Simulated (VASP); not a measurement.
# Mn (Pm-3m) in VASP: a series of runs

Runs on Mn. Level: PBEsol. Tasks: single point.

Program: VASP 6.6.1. These are calculated values, not measurements. Logs are shortened: lines on timing, memory, paths and dates and some standing lists are left out, and cuts for length are marked.

### Step 1. The cell of the first run

The structure is cubic, space group Pm-3m (No. 221). Conventional cell: a = 2.159 Å, b = 2.159 Å, c = 2.159 Å, α = 90.00°, β = 90.00°, γ = 90.00°. Mn (site symmetry m-3m) has 6 Mn at 2.16 Å within 2.9 Å.

### Step 2. Single point, PBEsol (volume scaled by 0.88)

INCAR reads:

```
SYSTEM = Mn
PREC = Accurate
ENCUT = 520
EDIFF = 1E-7
ISMEAR = -1
SIGMA = 0.1
LREAL = .False.
LASPH = .True.
NELM = 100
ALGO = Normal
ISIF = 2
LWAVE = .False.
LCHARG = .False.
GGA = PS
NBANDS = 12
```

KPOINTS reads:

```
Automatic mesh
0
Gamma
  16 16 16
  0 0 0
```

POSCAR reads:

```
Mn
1.0
    2.1591934396      0.0000000000      0.0000000000
    0.0000000000      2.1591934396      0.0000000000
    0.0000000000      0.0000000000      2.1591934396
Mn
1
Direct
    0.0000000000      0.0000000000      0.0000000000
```

Potentials or basis: VASP PAW PBE potentials, release 64 (Mn_pv).

On the command line:

```bash
$ cat potpaw_PBE.64/Mn_pv/POTCAR > POTCAR
$ mpirun -np 1 vasp_std > vasp.out
```

OUTCAR:

```text
SYSTEM = Mn
   PREC = Accurate
   ENCUT = 520
   EDIFF = 1E-7
   ISMEAR = -1
   LREAL = .False.
   LASPH = .True.
   NELM = 100
   ISIF = 2
   GGA = PS

 ion  position               nearest neighbor table
   1  0.000  0.000  0.000-

  LATTYP: Found a simple cubic cell.
 ALAT       =     2.1591934396

  Lattice vectors:

 A1 = (   2.1591934396,   0.0000000000,   0.0000000000)
 A2 = (   0.0000000000,   2.1591934396,   0.0000000000)
 A3 = (   0.0000000000,   0.0000000000,   2.1591934396)

Analysis of symmetry for initial positions (statically):
=====================================================================
 Subroutine PRICEL returns:
 Original cell was already a primitive cell.

 Routine SETGRP: Setting up the symmetry group for a
 simple cubic supercell.

 Subroutine GETGRP returns: Found 48 space group operations
 (whereof 48 operations were pure point group operations)
 out of a pool of 48 trial point group operations.

The static configuration has the point symmetry O_h .

Analysis of symmetry for dynamics (positions and initial velocities):
=====================================================================
 Subroutine PRICEL returns:
 Original cell was already a primitive cell.

 Routine SETGRP: Setting up the symmetry group for a
 simple cubic supercell.

 Subroutine GETGRP returns: Found 48 space group operations
 (whereof 48 operations were pure point group operations)
 out of a pool of 48 trial point group operations.

The dynamic configuration has the point symmetry O_h .

 Subroutine INISYM returns: Found 48 space group operations
 (whereof 48 operations are pure point group operations),
 and found     1 'primitive' translations

----------------------------------------------------------------------------------------

                                     Primitive cell

  volume of cell :      10.0664

  direct lattice vectors                    reciprocal lattice vectors
     2.159193440  0.000000000  0.000000000     0.463135901  0.000000000  0.000000000
     0.000000000  2.159193440  0.000000000     0.000000000  0.463135901  0.000000000
     0.000000000  0.000000000  2.159193440     0.000000000  0.000000000  0.463135901

  length of vectors
     2.159193440  2.159193440  2.159193440     0.463135901  0.463135901  0.463135901

  position of ions in fractional coordinates (direct lattice)
     0.000000000  0.000000000  0.000000000

  ion indices of the primitive-cell ions
   primitive index   ion index
                 1           1

----------------------------------------------------------------------------------------

 KPOINTS: Automatic mesh

Automatic generation of k-mesh.
 Grid dimensions read from file:
 generate k-points for:   16   16   16

 Generating k-lattice:

  Cartesian coordinates                     Fractional coordinates (reciprocal lattice)
     0.028945994  0.000000000  0.000000000     0.062500000  0.000000000  0.000000000
     0.000000000  0.028945994  0.000000000     0.000000000  0.062500000  0.000000000
     0.000000000  0.000000000  0.028945994     0.000000000  0.000000000  0.062500000

  Length of vectors
     0.028945994  0.028945994  0.028945994

  Shift w.r.t. Gamma in fractional coordinates (k-lattice)
     0.000000000  0.000000000  0.000000000

 Subroutine IBZKPT returns following result:
 ===========================================

 Found    165 irreducible k-points:

 Following reciprocal coordinates:
            Coordinates               Weight
  0.000000  0.000000  0.000000      1.000000
  0.062500  0.000000  0.000000      6.000000
  0.125000  0.000000  0.000000      6.000000
  0.187500  0.000000  0.000000      6.000000
  0.250000  0.000000  0.000000      6.000000
  0.312500  0.000000  0.000000      6.000000
[... 16 lines left out ...]
  0.437500  0.125000  0.000000     24.000000
  0.500000  0.125000  0.000000     12.000000
 [... further k-points ...]
   k-points           NKPTS =    165   k-points in BZ     NKDIM =    165   number of bands    NBANDS=     12
   number of dos      NEDOS =    301   number of ions     NIONS =      1
   total plane-waves  NPLWV =   4096
   dimension x,y,z NGX =    16 NGY =   16 NGZ =   16
   dimension x,y,z NGXF=    32 NGYF=   32 NGZF=   32
   ions per type =               1
   NGX,Y,Z   is equivalent  to a cutoff of  12.32, 12.32, 12.32 a.u.
   NGXF,Y,Z  is equivalent  to a cutoff of  24.64, 24.64, 24.64 a.u.
 SYSTEM =  Mn
   PREC   = accura    normal or accurate (medium, high low for compatibility)
   ISTART =      0    job   : 0-new  1-cont  2-samecut
   ICHARG =      2    charge: 1-file 2-atom 10-const
   ISPIN  =      1    spin polarized calculation?
   LNONCOLLINEAR =      F non collinear calculations
   LSORBIT =      F    spin-orbit coupling
   LASPH  =      T    aspherical Exc in radial PAW
   ENCUT  =  520.0 eV  38.22 Ry    6.18 a.u.   4.01  4.01  4.01*2*pi/ulx,y,z
   NELM   =    100;   NELMIN=  2; NELMDL= -5     # of ELM steps
   EDIFF  = 0.1E-06   stopping-criterion for ELM
   LREAL  =      F    real-space projection
   EDIFFG = 0.1E-05   stopping-criterion for IOM
   NSW    =      0    number of steps for IOM
   IBRION =     -1    ionic relax: 0-MD 1-quasi-New 2-CG
   NFREE  =      0    steps in history (QN), initial steepest desc. (CG)
   ISIF   =      2    stress and relaxation
   ISYM   =      2    0-nonsym 1-usesym 2-fastsym
   POTIM  = 0.5000    time-step for ionic-motion
   TEBEG  =    0.0;   TEEND  =   0.0 temperature during run
   PSTRESS=    0.0 pullay stress
   NELECT =      13.0000    total number of electrons
   NUPDOWN=      -1.0000    fix difference up-down
   EMIN   =  10.00;   EMAX   =-10.00  energy-range for DOS
   EFERMI =   0.00;   METHOD = LEGACY
   ISMEAR =    -1;   SIGMA  =   0.10  broadening in eV -4-tet -1-fermi 0-gaus
   EFERMI_NEDOS =   21; number of points for ismear=-14 and -15
   IALGO  =     38    algorithm
   IMIX   =      4    mixing-type and parameters
     AMIX     =   0.40;   BMIX     =  1.00
     AMIX_MAG =   1.60;   BMIX_MAG =  1.00
  volume/ion in A,a.u.               =      10.07        67.93
  Fermi-wavevector in a.u.,A,eV,Ry     =   1.782780  3.368966 43.243454  3.178304
  Thomas-Fermi vector in A             =   2.847100
   LORBIT       =      0    0 simple, 1 ext, 2 COOP (PROOUT), +10 PAW based schemes
   GGA     = PS    functional components
   LHFCALC =     F    Hartree Fock is set to
   AEXX    =    0.0000 exact exchange contribution
   IVDW    =     0    specifies the selected vdW correction
   LEPSILON=     F    determine dielectric tensor
   LRPA    =     F    only Hartree local field effects (RPA)
 non-spin polarized calculation
  energy-cutoff  :      520.00
  volume of cell :       10.07
 maximum number of plane-waves:       286
   NGX =  9   NGY =  9   NGZ =  9

 number of electron      13.0000036 magnetization

 Free energy of the ion-electron system (eV)
  ---------------------------------------------------
  ext. energy  EPLUGINS =         0.00000000
  ---------------------------------------------------
  free energy    TOTEN  =        -8.64262088 eV

  energy without entropy =       -8.59247434  energy(sigma->0) =       -8.61754761

 E-fermi :  11.7258     XC(G=0): -14.4622

 val. band max:       11.7125615032   @ k =   0.4375   0.4375   0.0625
 cond. band min:      11.7278553710   @ k =   0.5000   0.2500   0.0000
 fundamental gap:      0.0152938678
 Fermi energy:        11.7258113392

 k-point     1 :       0.0000    0.0000    0.0000
  band No.  band energies     occupation
      1     -35.7538      2.00000
      2     -35.7538      2.00000
      3     -35.7538      2.00000
      4       2.9029      2.00000
      5       7.1521      2.00000
      6       7.1521      2.00000
      7      13.8247      0.00000
      8      13.8247      0.00000
      9      13.8247      0.00000
     10      34.2670      0.00000
     11      34.2670      0.00000
     12      34.2670      0.00000

 k-point     2 :       0.0625    0.0000    0.0000
  band No.  band energies     occupation
      1     -35.8116      2.00000
      2     -35.7488      2.00000
      3     -35.7488      2.00000
      4       3.0505      2.00000
      5       7.1844      2.00000
      6       7.2659      2.00000
      7      13.7211      0.00000
      8      13.7211      0.00000
      9      13.8327      0.00000
     10      32.9089      0.00000
     11      34.4913      0.00000
     12      34.4913      0.00000

 k-point     3 :       0.1250    0.0000    0.0000
  band No.  band energies     occupation
      1     -35.9750      2.00000
      2     -35.7347      2.00000
      3     -35.7347      2.00000
      4       3.4764      2.00000
      5       7.2773      2.00000
      6       7.5988      2.00000
      7      13.4339      0.00000
      8      13.4339      0.00000
      9      13.8555      0.00000
     10      30.3696      0.00000
     11      35.1417      0.00000
     12      35.1417      0.00000
[... 286 lines left out ...]
 k-point    23 :       0.4375    0.1250    0.0000
  band No.  band energies     occupation
      1     -37.1158      2.00000
      2     -35.8345      2.00000
      3     -35.6098      2.00000
      4       7.7208      2.00000
      5       8.4498      2.00000
      6       9.2188      2.00000
      7      11.6270      1.45746
      8      12.9847      0.00001
      9      13.6967      0.00000
     10      20.4099      0.00000
     11      34.3407      0.00000
     12      38.9738      0.00000

 k-point    24 :       0.5000    0.1250    0.0000
  band No.  band energies     occupation
      1     -37.1678      2.00000
      2     -35.8289      2.00000
      3     -35.6049      2.00000
      4       8.0076      2.00000
      5       8.6785      2.00000
      6       8.8839      2.00000
      7      11.5502      1.70535
      8      13.2344      0.00000
      9      13.7067      0.00000
     10      19.9190      0.00000
     11      34.4372      0.00000
     12      39.5498      0.00000

 [... further k-points ...]
[... 5 lines left out ...]
  --------------------------------------------------------------------------------------
  -------------------------------------------------------------------------------------
  Total        2.5407839      2.5407839      2.5407839      0.0000000     -0.0000000      0.0000000
  in kB      404.3930249    404.3930249    404.3930249      0.0000000     -0.0000000      0.0000000
  external PRESSURE =     404.3930249 kB  Pullay stress =       0.0000000 kB

 VOLUME and BASIS-vectors are now :
 -----------------------------------------------------------------------------
  energy-cutoff  :      520.00
  volume of cell :       10.07
      direct lattice vectors                 reciprocal lattice vectors
     2.159193440  0.000000000  0.000000000     0.463135901  0.000000000  0.000000000
     0.000000000  2.159193440  0.000000000     0.000000000  0.463135901  0.000000000
     0.000000000  0.000000000  2.159193440     0.000000000  0.000000000  0.463135901

 POSITION                                       TOTAL-FORCE (eV/Angst)
 -----------------------------------------------------------------------------------
      0.00000      0.00000      0.00000         0.000000      0.000000      0.000000
 -----------------------------------------------------------------------------------
    total drift:                               -0.000000     -0.000000      0.000000

  FREE ENERGIE OF THE ION-ELECTRON SYSTEM (eV)
  ---------------------------------------------------
  free  energy   TOTEN  =        -8.6426208770 eV

  energy  without entropy=       -8.5924743361  energy(sigma->0) =       -8.61754761
```

Run time: 4 s. Hardware: 1 thread of Intel Xeon 6975P-C (Granite Rapids), shared host; peak memory 0.13 GiB.

Results:

```yaml
Free_energy: -8.6426 eV
Pressure: 40.4 GPa
```

Caveat: the PAW data sets were made with another functional, which shifts forces and pressure a little; the run has no spin polarisation. Spin polarisation is off, so any magnetic state and its effect on volume and gap are missing.

(Part 1 of 2 ends here.)
